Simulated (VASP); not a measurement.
HF: single point with PBE

System: HF.

```
F H
1.0
     7.20483    0.00000    0.00000
     0.00000    7.20483    0.00000
     0.00000    0.00000    7.20483
F H
10 10
Direct
  0.12857 0.08591 0.85128
  0.89605 0.26849 0.34105
  0.22701 0.71756 0.81542
  0.45925 0.03206 0.45086
  0.51821 0.28725 0.69773
  0.87970 0.03496 0.11440
  0.67859 0.79200 0.45142
  0.75008 0.55325 0.66955
  0.53447 0.46476 0.12660
  0.04683 0.59645 0.35401
  0.15312 0.94880 0.86244
  0.90874 0.17834 0.24564
  0.27337 0.65144 0.91300
  0.55572 0.93387 0.45801
  0.49847 0.18943 0.60149
  0.97691 0.05610 0.02697
  0.68064 0.68361 0.53366
  0.65656 0.45583 0.69086
  0.63653 0.52860 0.16293
  0.02565 0.47064 0.36047
```

| Property | Result |
| --- | --- |
| Program | VASP 6.6.1 |
| Task | single point |
| Functional | PBE |
| Potentials or basis | VASP PAW PBE potentials, release 64 (F, H) |
| Cutoff | 520 eV |
| k mesh | 1 × 1 × 1 |
| Occupations | fermi-dirac, width 0.02 eV |
| Spin | no spin polarisation |

The pressure is 0.4 GPa. The largest force is 2.350 eV/Å.

Forces in eV/Å, atoms in the order of the input:
```
F   -0.034 -2.221  0.767
F    0.113  1.254  1.179
F   -0.764  1.311 -1.294
F   -0.070  0.699  0.452
F   -0.038 -0.379 -0.450
F   -0.125 -0.460 -0.153
F    0.190 -0.088 -0.576
F   -0.625 -0.373  0.212
F   -1.842 -0.969 -0.755
F    0.471  1.805 -0.178
H    0.092  1.649 -0.714
H   -0.253 -0.701 -0.417
H    0.742 -1.120  1.546
H   -0.305  0.041 -0.052
H    0.066  0.384  0.186
H    0.343  0.188 -0.777
H    0.485 -0.060  0.437
H    0.233 -0.237 -0.196
H    1.829  1.086  0.715
H   -0.506 -1.808  0.069
```

Stress tensor (GPa, compression positive):
```
 0.32 -0.19  0.09
-0.19  0.30  0.06
 0.09  0.06  0.60
```

Levels at points of the mesh, in eV from the Fermi level:
```
           k point  band 36  band 37  band 38  band 39  band 40  band 41  band 42  band 43  band 44  band 45
(0.00, 0.00, 0.00)    -1.28    -1.15    -1.12    -0.55    -0.51     5.84     8.16     8.53     8.82     9.22
```

Wall time 42 s on 1 thread of Intel(R) Xeon(R) Platinum 8259CL CPU @ 2.50GHz (Skylake/Cascade Lake), with other jobs on the host, peak memory 0.34 GiB.

Caveat: the k points lie up to 0.87 Å⁻¹ apart, too coarse for converged energies, forces and pressures; the atoms stand as in a frame of molecular dynamics.
